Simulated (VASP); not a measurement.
Zr27HO54F: single point with PBEsol

The system is Zr27HO54F, a slab with vacuum.

```xyz
83
Lattice="10.7975 0.0000 0.0000 5.3988 9.3509 0.0000 0.0000 0.0000 22.8468" Properties=species:S:1:pos:R:3 pbc="T T T"
Zr    1.7996    1.0390    3.2347
Zr    5.3988    1.0390    3.2347
Zr    8.9979    1.0390    3.2347
Zr    3.5992    4.1560    3.2347
Zr    7.1983    4.1560    3.2347
Zr   10.7975    4.1560    3.2347
Zr    5.3988    7.2729    3.2347
Zr    8.9979    7.2729    3.2347
Zr   12.5971    7.2729    3.2347
Zr   10.7873    2.0839    6.1101
Zr    3.6071    2.0778    6.1072
Zr    7.2316    2.1123    6.1689
Zr   12.5874    5.1939    6.1365
Zr    5.4069    5.1903    6.0998
Zr    8.9848    5.1490    6.1686
Zr   14.3927    8.3209    6.1364
Zr    7.2026    8.3052    6.1072
Zr   10.7666    8.3299    6.1323
Zr   -0.0135   -0.0486    9.0365
Zr    3.5772    0.0127    9.0120
Zr    7.1823   -0.0464    9.0870
Zr    1.8350    3.1523    9.0368
Zr    5.3436    3.0823    9.0398
Zr    9.1689    3.0182    9.1867
Zr    3.6887    6.1820    8.9539
Zr    7.2008    6.2994    9.0400
Zr   10.8286    6.2701    9.0863
O     1.8279    1.0229    9.8084
O     5.4054    1.0304    9.8033
O     9.0126    0.8494    9.7698
O     3.5619    4.1533    9.8151
O     6.5747    4.5163   10.2745
O    10.9694    4.2376    9.7700
O     5.3826    7.3066    9.8152
O     9.0084    7.2718    9.8036
O    12.4597    7.3523    9.9006
O    10.7975    2.0780    3.9694
O     3.5992    2.0780    3.9694
O     7.1983    2.0780    3.9694
O    12.5971    5.1950    3.9694
O     5.3988    5.1950    3.9694
O     8.9979    5.1950    3.9694
O    14.3967    8.3119    3.9694
O     7.1983    8.3119    3.9694
O    10.7975    8.3119    3.9694
O    -0.0189    0.0063    6.9023
O     3.5645    0.0201    6.8771
O     7.2204    0.1281    6.9602
O     1.7848    3.1301    6.9024
O     5.4017    3.0866    6.8603
O     9.0444    3.0903    6.7821
O     3.6513    6.2037    6.7812
O     7.2263    6.2465    6.8605
O    10.6977    6.1506    6.9598
O     1.7948    1.0417    5.3801
O     5.3927    1.0154    5.3882
O     9.0038    1.0089    5.3666
O     3.5881    4.1319    5.3803
O     7.1903    4.1606    5.3851
O    10.8266    4.1658    5.3665
O     5.4142    7.2945    5.3804
O     9.0152    7.2901    5.3882
O    12.5528    7.2986    5.4597
O    10.8016    2.0755    8.3512
O     3.6179    2.0843    8.2933
O     7.2550    2.3514    8.4566
O    12.6769    5.3066    8.2579
O     5.4111    5.1878    8.2504
O     8.7908    5.0100    8.4571
O    14.3402    8.1869    8.2579
O     7.2021    8.2928    8.2933
O    10.7870    8.3176    8.2424
O     0.0000    0.0000    2.5000
O     3.5992    0.0000    2.5000
O     7.1983    0.0000    2.5000
O     1.7996    3.1170    2.5000
O     5.3988    3.1170    2.5000
O     8.9979    3.1170    2.5000
O     3.5992    6.2340    2.5000
O     7.1983    6.2340    2.5000
O    10.7975    6.2340    2.5000
F     8.7188    3.2782   11.0972
H     7.2066    4.1516   10.9326
```

* Program: VASP 6.6.1
* Task: single point
* Functional: PBEsol
* Potentials or basis: VASP PAW PBE potentials, release 64 (Zr_sv, O, F, H)
* Cutoff: 520 eV
* k mesh: 1 × 1 × 1
* Occupations: gaussian, width 0.03 eV
* Spin: no spin polarisation
* Dipole correction: no
* Further INCAR settings: LREAL = Auto; ALGO = Normal; EDIFF = 1e-06; NBANDS = 375; NELMDL = -8

The largest force is 0.718 eV/Å and the band gap on the k mesh is 3.79 eV.

Forces in eV/Å, atoms in the order of the input:
```
Zr   0.003 -0.002  0.510
Zr   0.099 -0.099  0.626
Zr  -0.107 -0.023  0.541
Zr  -0.102 -0.024  0.512
Zr   0.149 -0.088  0.554
Zr  -0.033  0.104  0.539
Zr  -0.031  0.101  0.512
Zr   0.136 -0.035  0.625
Zr  -0.114  0.065  0.706
Zr  -0.007  0.004 -0.007
Zr   0.005  0.002 -0.003
Zr   0.008  0.010 -0.017
Zr   0.012 -0.008 -0.002
Zr  -0.007  0.002  0.003
Zr  -0.005 -0.012 -0.018
Zr   0.012 -0.006 -0.003
Zr   0.002 -0.005 -0.003
Zr  -0.012  0.006 -0.010
Zr   0.004 -0.005 -0.097
Zr  -0.003  0.004 -0.111
Zr  -0.001 -0.033 -0.092
Zr   0.006  0.000 -0.099
Zr  -0.010  0.037 -0.064
Zr   0.014 -0.008  0.022
Zr   0.036 -0.022 -0.106
Zr  -0.039 -0.011 -0.064
Zr   0.030  0.018 -0.091
O    0.005  0.001 -0.211
O    0.000  0.002 -0.208
O    0.004  0.015 -0.173
O    0.000 -0.007 -0.217
O   -0.181  0.107 -0.398
O   -0.013 -0.012 -0.173
O    0.006  0.002 -0.216
O   -0.001 -0.003 -0.207
O   -0.050  0.027 -0.215
O   -0.045  0.031  0.088
O    0.052 -0.081 -0.047
O   -0.016  0.063  0.407
O    0.195  0.394  0.019
O   -0.082  0.044 -0.062
O   -0.060 -0.020  0.410
O   -0.249 -0.368  0.021
O    0.101 -0.004 -0.044
O    0.106 -0.060 -0.216
O   -0.001 -0.007  0.025
O    0.005 -0.001  0.020
O    0.001 -0.007  0.018
O    0.004  0.008  0.026
O   -0.003 -0.002  0.021
O   -0.008  0.001 -0.016
O    0.002 -0.001  0.029
O   -0.002  0.003  0.022
O    0.006  0.003  0.024
O    0.006 -0.001 -0.033
O   -0.013 -0.003 -0.028
O    0.003  0.004 -0.024
O    0.000 -0.005 -0.027
O    0.000  0.000 -0.023
O   -0.003 -0.002 -0.023
O    0.001 -0.002 -0.029
O    0.000  0.010 -0.026
O    0.000 -0.001 -0.027
O    0.000  0.003  0.029
O    0.006 -0.001  0.033
O   -0.002 -0.013  0.005
O   -0.006 -0.004  0.021
O   -0.018  0.007  0.026
O    0.006  0.013  0.005
O   -0.002  0.008  0.023
O    0.010  0.001  0.032
O    0.002  0.002  0.041
O    0.032 -0.024 -0.313
O   -0.032  0.020 -0.332
O   -0.005 -0.055 -0.358
O    0.039 -0.013 -0.313
O   -0.030  0.031 -0.333
O   -0.009  0.007 -0.343
O   -0.007  0.000 -0.346
O   -0.040  0.007 -0.331
O    0.046  0.027 -0.359
F   -0.035  0.019 -0.225
H    0.231 -0.134  0.191
```

Levels at points of the mesh, in eV from the valence-band top:
| k point | band 325 | band 326 | band 327 | band 328 | band 329 | band 330 | band 331 | band 332 |
| --- | --- | --- | --- | --- | --- | --- | --- | --- |
| (0.00, 0.00, 0.00) | -0.04 | -0.03 | 0.00 | 0.00 | 3.79 | 3.80 | 4.00 | 4.06 |

Run time: 26 min on 4 MPI ranks on AMD EPYC 7R43 64-Core Processor (Zen 3) (shared host), peak memory 0.65 GiB a rank.

Caveat: the k points lie up to 0.67 Å⁻¹ apart; there is no dipole correction, which matters where the two faces differ; the PAW data sets were made with another functional, which shifts forces and pressure a little.
